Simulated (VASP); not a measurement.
# AlInAsP3 (P4mm) in VASP: a series of runs

Runs on AlInAsP3. Level: PBE. Tasks: relaxation of cell and atoms, single point.

Everything below comes from runs of VASP 6.6.1. Logs are shortened: lines on timing, memory, paths and dates and some standing lists are left out, and cuts for length are marked.

**1. The cell of the first run**

The structure is tetragonal, space group P4mm (No. 99). The conventional cell has a = 5.139 Å, b = 5.139 Å, c = 5.660 Å, α = 90.00°, β = 90.00°, γ = 90.00°. Al (site symmetry 4mm) has 1 P at 1.58 Å within 2.1 Å. In (site symmetry 4mm) has 2 P at 1.76 to 2.18 Å within 2.3 Å. P (site symmetry 4mm) has 1 As at 1.56 Å and 1 Al at 1.58 Å within 2.1 Å. P (site symmetry 4mm) has 1 P at 1.72 Å and 1 In at 1.76 Å within 2.3 Å. Within 2.3 Å of P (site symmetry 4mm) lie 1 P at 1.72 Å and 1 In at 2.18 Å. Within 2.1 Å of As (site symmetry 4mm) lie 1 P at 1.56 Å.

The cell was generated, and may not be a known phase.

**2. Relaxation of cell and atoms, PBE**

The input, INCAR:

```
SYSTEM = AlInAsP3
  PREC = Accurate
  ENCUT = 500
  EDIFF = 1E-7
  ISMEAR = 0
  SIGMA = 0.1
  LREAL = .FALSE.
  LASPH = .TRUE.
  NELM = 120
  ALGO = Normal
  ISIF = 3
  LWAVE = .FALSE.
  LCHARG = .FALSE.
  GGA = PE
  IBRION = 2
  NSW = 90
  EDIFFG = -0.04
  GGA_COMPAT = .FALSE.
  NELMIN = 4
```

The input, KPOINTS:

```
regular mesh
0
G
  4 4 4
  0 0 0
```

The input, POSCAR:

```
AlInAsP3
1.0
    5.1389071700      0.0000000000      0.0000000000
    0.0000000000      5.1389071700      0.0000000000
    0.0000000000      0.0000000000      5.6596673600
Al In P As
1 1 3 1
Direct
    0.0000000000      0.0000000000      0.7521677100
    0.5000000000      0.5000000000      0.6710677300
    0.0000000000      0.0000000000      0.0304706600
    0.5000000000      0.5000000000      0.9826068100
    0.5000000000      0.5000000000      0.2864712000
    0.0000000000      0.0000000000      0.3062346800
```

Potentials or basis: VASP PAW PBE potentials, release 64 (Al, In_d, P, As).

The run is started by

```console
$ cat potpaw_PBE.64/Al/POTCAR potpaw_PBE.64/In_d/POTCAR potpaw_PBE.64/P/POTCAR potpaw_PBE.64/As/POTCAR > POTCAR
$ mpirun -np 1 vasp_std > vasp.out
```

OUTCAR:

```text
SYSTEM = AlInAsP3
   PREC = Accurate
   ENCUT = 500
   EDIFF = 1E-7
   ISMEAR = 0
   LREAL = .FALSE.
   LASPH = .TRUE.
   NELM = 120
   ISIF = 3
   GGA = PE
   IBRION = 2
   NSW = 90
   EDIFFG = -0.04
   NELMIN = 4

 ion  position               nearest neighbor table
   1  0.000  0.000  0.752-   3 1.58   6 2.52   6 3.14   2 3.66   2 3.66   2 3.66   2 3.66
   2  0.500  0.500  0.671-   4 1.76   5 2.18   5 3.48   1 3.66   1 3.66   1 3.66   1 3.66
   3  0.000  0.000  0.030-   6 1.56   1 1.58
   4  0.500  0.500  0.983-   5 1.72   2 1.76
   5  0.500  0.500  0.286-   4 1.72   2 2.18   2 3.48
   6  0.000  0.000  0.306-   3 1.56   1 2.52   1 3.14

 -----------------------------------------------------------------------------
|                                                                             |
|           W    W    AA    RRRRR   N    N  II  N    N   GGGG   !!!           |
|           W    W   A  A   R    R  NN   N  II  NN   N  G    G  !!!           |
|           W    W  A    A  R    R  N N  N  II  N N  N  G       !!!           |
|           W WW W  AAAAAA  RRRRR   N  N N  II  N  N N  G  GGG   !            |
|           WW  WW  A    A  R   R   N   NN  II  N   NN  G    G                |
|           W    W  A    A  R    R  N    N  II  N    N   GGGG   !!!           |
|                                                                             |
|     The distance between some ions is very small. Please check the          |
|     nearest-neighbor list in the OUTCAR file.                               |
|     I HOPE YOU KNOW WHAT YOU ARE DOING!                                     |
|                                                                             |
 -----------------------------------------------------------------------------

  LATTYP: Found a simple tetragonal cell.
 ALAT       =     5.1389071700
 C/A-ratio  =     1.1013367576

  Lattice vectors:

 A1 = (   5.1389071700,   0.0000000000,   0.0000000000)
 A2 = (   0.0000000000,   5.1389071700,   0.0000000000)
 A3 = (   0.0000000000,   0.0000000000,   5.6596673600)

Analysis of symmetry for initial positions (statically):
=====================================================================
 Subroutine PRICEL returns:
 Original cell was already a primitive cell.

 Routine SETGRP: Setting up the symmetry group for a
 simple tetragonal supercell.

 Subroutine GETGRP returns: Found  8 space group operations
 (whereof  8 operations were pure point group operations)
 out of a pool of 16 trial point group operations.

The static configuration has the point symmetry C_4v.

Analysis of symmetry for dynamics (positions and initial velocities):
=====================================================================
 Subroutine PRICEL returns:
 Original cell was already a primitive cell.

 Routine SETGRP: Setting up the symmetry group for a
 simple tetragonal supercell.

 Subroutine GETGRP returns: Found  8 space group operations
 (whereof  8 operations were pure point group operations)
 out of a pool of 16 trial point group operations.

The dynamic configuration has the point symmetry C_4v.

 Subroutine INISYM returns: Found  8 space group operations
 (whereof  8 operations are pure point group operations),
 and found     1 'primitive' translations

----------------------------------------------------------------------------------------

                                     Primitive cell

  volume of cell :     149.4626

  direct lattice vectors                    reciprocal lattice vectors
     5.138907170  0.000000000  0.000000000     0.194593902  0.000000000  0.000000000
     0.000000000  5.138907170  0.000000000     0.000000000  0.194593902  0.000000000
     0.000000000  0.000000000  5.659667360     0.000000000  0.000000000  0.176688829

  length of vectors
     5.138907170  5.138907170  5.659667360     0.194593902  0.194593902  0.176688829

  position of ions in fractional coordinates (direct lattice)
     0.000000000  0.000000000  0.752167710
     0.500000000  0.500000000  0.671067730
     0.000000000  0.000000000  0.030470660
     0.500000000  0.500000000  0.982606810
     0.500000000  0.500000000  0.286471200
     0.000000000  0.000000000  0.306234680

  ion indices of the primitive-cell ions
   primitive index   ion index
                 1           1
                 2           2
                 3           3
                 4           4
                 5           5
                 6           6

----------------------------------------------------------------------------------------

 KPOINTS: regular mesh

Automatic generation of k-mesh.
 Grid dimensions read from file:
 generate k-points for:    4    4    4

 Generating k-lattice:

  Cartesian coordinates                     Fractional coordinates (reciprocal lattice)
     0.048648476  0.000000000  0.000000000     0.250000000  0.000000000  0.000000000
     0.000000000  0.048648476  0.000000000     0.000000000  0.250000000  0.000000000
     0.000000000  0.000000000  0.044172207     0.000000000  0.000000000  0.250000000

  Length of vectors
     0.048648476  0.048648476  0.044172207

  Shift w.r.t. Gamma in fractional coordinates (k-lattice)
     0.000000000  0.000000000  0.000000000

 Subroutine IBZKPT returns following result:
 ===========================================

 Found     18 irreducible k-points:

 Following reciprocal coordinates:
            Coordinates               Weight
  0.000000  0.000000  0.000000      1.000000
  0.250000  0.000000  0.000000      4.000000
  0.500000  0.000000  0.000000      2.000000
  0.250000  0.250000  0.000000      4.000000
  0.500000  0.250000  0.000000      4.000000
  0.500000  0.500000  0.000000      1.000000
[... 10 lines left out ...]
  0.500000  0.250000  0.500000      4.000000
  0.500000  0.500000  0.500000      1.000000
   k-points           NKPTS =     18   k-points in BZ     NKDIM =     18   number of bands    NBANDS=     22
   number of dos      NEDOS =    301   number of ions     NIONS =      6
   total plane-waves  NPLWV =  67200
   dimension x,y,z NGX =    40 NGY =   40 NGZ =   42
   dimension x,y,z NGXF=    80 NGYF=   80 NGZF=   84
   ions per type =               1   1   3   1
   NGX,Y,Z   is equivalent  to a cutoff of  12.94, 12.94, 12.34 a.u.
   NGXF,Y,Z  is equivalent  to a cutoff of  25.88, 25.88, 24.67 a.u.
 SYSTEM =  AlInAsP3
   PREC   = accura    normal or accurate (medium, high low for compatibility)
   ISTART =      0    job   : 0-new  1-cont  2-samecut
   ICHARG =      2    charge: 1-file 2-atom 10-const
   ISPIN  =      1    spin polarized calculation?
   LNONCOLLINEAR =      F non collinear calculations
   LSORBIT =      F    spin-orbit coupling
   LASPH  =      T    aspherical Exc in radial PAW
   ENCUT  =  500.0 eV  36.75 Ry    6.06 a.u.   9.37  9.37 10.32*2*pi/ulx,y,z
   NELM   =    120;   NELMIN=  4; NELMDL= -5     # of ELM steps
   EDIFF  = 0.1E-06   stopping-criterion for ELM
   LREAL  =      F    real-space projection
   EDIFFG = -.4E-01   stopping-criterion for IOM
   NSW    =     90    number of steps for IOM
   IBRION =      2    ionic relax: 0-MD 1-quasi-New 2-CG
   NFREE  =      1    steps in history (QN), initial steepest desc. (CG)
   ISIF   =      3    stress and relaxation
   ISYM   =      2    0-nonsym 1-usesym 2-fastsym
   POTIM  = 0.5000    time-step for ionic-motion
   TEBEG  =    0.0;   TEEND  =   0.0 temperature during run
   PSTRESS=    0.0 pullay stress
   NELECT =      36.0000    total number of electrons
   NUPDOWN=      -1.0000    fix difference up-down
   EMIN   =  10.00;   EMAX   =-10.00  energy-range for DOS
   EFERMI =   0.00;   METHOD = LEGACY
   ISMEAR =     0;   SIGMA  =   0.10  broadening in eV -4-tet -1-fermi 0-gaus
   EFERMI_NEDOS =   21; number of points for ismear=-14 and -15
   IALGO  =     38    algorithm
   IMIX   =      4    mixing-type and parameters
     AMIX     =   0.40;   BMIX     =  1.00
     AMIX_MAG =   1.60;   BMIX_MAG =  1.00
  volume/ion in A,a.u.               =      24.91       168.10
  Fermi-wavevector in a.u.,A,eV,Ry     =   1.018587  1.924851 14.116313  1.037520
  Thomas-Fermi vector in A             =   2.152053
   LORBIT       =      0    0 simple, 1 ext, 2 COOP (PROOUT), +10 PAW based schemes
   GGA     = PE    functional components
   LHFCALC =     F    Hartree Fock is set to
   AEXX    =    0.0000 exact exchange contribution
   IVDW    =     0    specifies the selected vdW correction
   LEPSILON=     F    determine dielectric tensor
   LRPA    =     F    only Hartree local field effects (RPA)
 conjugate gradient relaxation of ions
 non-spin polarized calculation
 Gauss-broadening in eV      SIGMA  =   0.10
  energy-cutoff  :      500.00
  volume of cell :      149.46
 maximum number of plane-waves:      3820
 NGX is ok and might be reduce to    40

--------------------------------------- Ionic step        1  -------------------------------------------

 number of electron      35.9999990 magnetization

 Free energy of the ion-electron system (eV)
  ---------------------------------------------------
  ext. energy  EPLUGINS =         0.00000000
  ---------------------------------------------------
  free energy    TOTEN  =         0.50198415 eV

  energy without entropy =        0.51172968  energy(sigma->0) =        0.50685691

------------------------ aborting loop because EDIFF is reached ----------------------------------------

  FORCE on cell =-STRESS in cart. coord.  units (eV):
  Direction    XX          YY          ZZ          XY          YZ          ZX
  --------------------------------------------------------------------------------------
  -------------------------------------------------------------------------------------
  Total       -1.6148023     -1.6148023    181.9704639      0.0000000     -0.0000000      0.0000000
  in kB      -17.3100169    -17.3100169   1950.6485648      0.0000000     -0.0000000      0.0000000
  external PRESSURE =     638.6761770 kB  Pullay stress =       0.0000000 kB
[... 1475 lines left out ...]
     21       6.9575      0.00000
     22       8.2359      0.00000

[... ionic steps 4 to 47 ...]

--------------------------------------- Ionic step       48  -------------------------------------------

 number of electron      35.9999995 magnetization

------------------------ aborting loop because EDIFF is reached ----------------------------------------
[... 75 lines left out ...]
--------------------------------------- Ionic step       50  -------------------------------------------

 number of electron      35.9999990 magnetization

 Free energy of the ion-electron system (eV)
  ---------------------------------------------------
  ext. energy  EPLUGINS =         0.00000000
  ---------------------------------------------------
  free energy    TOTEN  =       -26.68775635 eV

  energy without entropy =      -26.67692765  energy(sigma->0) =      -26.68234200

 E-fermi :   7.4887     XC(G=0): -10.3024

 val. band max:        7.4395290120   @ k =   0.5000   0.0000   0.0000
 cond. band min:       7.5171758773   @ k =   0.2500   0.0000   0.5000
 fundamental gap:      0.0776468653
 Fermi energy:         7.4887294916
[... 481 lines left out ...]
  FREE ENERGIE OF THE ION-ELECTRON SYSTEM (eV)
  ---------------------------------------------------
  free  energy   TOTEN  =       -26.6877563450 eV

  energy  without entropy=      -26.6769276530  energy(sigma->0) =      -26.68234200

 reached required accuracy - stopping structural energy minimisation
```

Run time: 29 min. Hardware: 1 thread of AMD EPYC 7R13 (Zen 3), shared host; peak memory 0.28 GiB.

What came out:

| Item | Value |
| --- | --- |
| Free energy | -26.6878 eV |
| Relaxed volume | 19.15 Å³/atom |
| Relaxed cell | a = 3.472 Å, b = 3.472 Å, c = 9.532 Å, α = 90.00°, β = 90.00°, γ = 90.00° |
| Space group after relaxing (to 0.1 Å) | P4mm (No. 99) |
| Energy gained by relaxing | 4531.6 meV/atom |
| Ionic steps | 50 |
| Pressure after relaxing | 0.0 GPa |
| Largest force after relaxing | 0.036 eV/Å |
| Band gap on the k mesh | zero (bands 18 and 19 overlap by 3.01 eV) |

Forces on the atoms (eV/Å):
```
Al   0.000  0.000 -0.008
In   0.000  0.000 -0.011
P    0.000  0.000  0.030
P    0.000  0.000  0.020
P    0.000  0.000 -0.036
As   0.000  0.000  0.006
```

Stress tensor (GPa, compression positive):
```
 0.05  0.00  0.00
 0.00  0.05  0.00
 0.00  0.00 -0.08
```

Step by step:
```csv
step,energy change (eV),largest force (eV/Å),pressure (GPa),volume (Å³)
1,0.0000,41.4235,63.87,149.46
3,-4.2266,21.5264,-0.46,326.72
5,-5.8445,10.6584,-3.97,333.89
7,-11.7376,0.9530,-15.02,281.16
9,-20.4755,2.2918,-11.38,206.42
11,-23.6703,5.6649,2.98,152.82
13,-23.8179,3.5615,0.01,158.13
15,-24.5463,3.6458,0.59,141.48
17,-25.8461,1.4480,-4.31,129.25
19,-26.0147,1.1645,-4.24,125.75
21,-26.2717,1.8036,1.73,113.88
23,-26.6591,0.9084,4.85,108.27
25,-26.8391,0.7474,-1.19,115.51
27,-27.0608,0.9156,-0.06,114.27
29,-27.1206,0.5751,0.39,114.14
31,-27.0877,1.1092,1.40,114.43
33,-27.1573,0.6740,0.70,114.30
35,-27.1747,0.3106,-0.37,115.42
37,-27.1864,0.0944,0.00,114.48
39,-27.1872,0.0517,-0.02,114.41
41,-27.1878,0.0563,0.17,114.24
43,-27.1886,0.0540,-0.03,114.62
45,-27.1886,0.0632,-0.12,114.78
47,-27.1891,0.0456,0.03,114.74
49,-27.1895,0.0549,-0.02,114.88
50,-27.1897,0.0362,0.01,114.90
```

Final structure:
```yaml
crystal:
  lattice:
    - [3.47184, 0.00000, 0.00000]
    - [0.00000, 3.47184, 0.00000]
    - [0.00000, 0.00000, 9.53231]
  atoms:
    - { symbol: Al, position: [0.00000, 0.00000, 0.32416] }
    - { symbol: In, position: [0.50000, 0.50000, 0.58916] }
    - { symbol: P, position: [0.00000, 0.00000, 0.02156] }
    - { symbol: P, position: [0.50000, 0.50000, 0.04404] }
    - { symbol: P, position: [0.50000, 0.50000, 0.27595] }
    - { symbol: As, position: [0.00000, 0.00000, 0.77415] }
```

Caveat: the volume moved by over 15 % at a fixed basis, so the end points are rough; spin-orbit coupling is left out, which moves the levels of the heavy elements.

**3. Single point, PBE**

This run uses another cell than the first one, of 19.92 Å³/atom.

The input, INCAR:

```
PREC = Accurate ; ENCUT = 500
EDIFF = 1E-6 ; ISMEAR = 0
SIGMA = 0.1 ; LREAL = F
LASPH = T ; NELM = 120
ALGO = Normal ; ISIF = 2
LWAVE = F ; LCHARG = T
GGA = PE ; LELF = T
LVHAR = T ; NBANDS = 27
GGA_COMPAT = F
```

The input, KPOINTS:

```
Automatic mesh
0
Gamma
  12 12 4
```

The input, POSCAR:

```
AlInAsP3
1.0
    3.4264082469      0.0000000000      0.0000000000
    0.0000000000      3.4264082469      0.0000000000
    0.0000000000      0.0000000000     10.1799043293
Al In P As
1 1 3 1
Direct
    0.0000000000      0.0000000000      0.7707980177
    0.5000000000      0.5000000000      0.5964379349
    0.0000000000      0.0000000000      0.0087477876
    0.5000000000      0.5000000000      0.0440543646
    0.5000000000      0.5000000000      0.2658091382
    0.0000000000      0.0000000000      0.3431715470
```

Potentials or basis: VASP PAW PBE potentials, release 64 (Al, In_d, P, As).

The run is started by

```console
$ cat potpaw_PBE.64/Al/POTCAR potpaw_PBE.64/In_d/POTCAR potpaw_PBE.64/P/POTCAR potpaw_PBE.64/As/POTCAR > POTCAR
$ mpirun -np 1 vasp_std > vasp.out
```

Wall time 2.9 min (1 thread of AMD EPYC 7R13 (Zen 3), shared host); peak memory 0.39 GiB.

It converged, with:

```yaml
Free_energy: -25.9431 eV
Pressure: 0.0 GPa
Largest_force: 0.041 eV/Å
Band_gap_on_the_k_mesh: zero (bands 18 and 19 overlap by 2.36 eV)
```

Forces on the atoms (eV/Å):
```
Al   0.000  0.000  0.000
In   0.000  0.000  0.001
P    0.000  0.000  0.007
P    0.000  0.000  0.024
P    0.000  0.000 -0.041
As   0.000  0.000  0.009
```

Stress tensor (GPa, compression positive):
```
-0.01  0.00  0.00
 0.00 -0.01  0.00
 0.00  0.00 -0.11
```

Levels at points of the mesh, in eV from the Fermi level:
```tsv
k point	band 16	band 17	band 18	band 19	band 20	band 21
(0.00, 0.00, 0.00)	-2.68	-1.34	0.54	2.23	3.10	3.10
(0.50, 0.00, 0.00)	-1.59	-0.97	0.21	0.31	1.12	1.35
(0.50, 0.50, 0.00)	-1.89	-1.89	-1.87	-0.69	-0.27	1.37
(0.00, 0.00, 0.50)	-2.69	-1.86	0.40	2.23	3.53	3.53
(0.50, 0.00, 0.50)	-0.97	-0.33	0.21	0.31	0.51	0.70
(0.50, 0.50, 0.50)	-2.16	-1.73	-1.73	-1.32	0.45	0.45
```

Caveat: spin-orbit coupling is left out, which moves the levels of the heavy elements.

[end of part 1 of 2]

The gap in the log of VASP goes by the Fermi energy; the results here count the filled bands.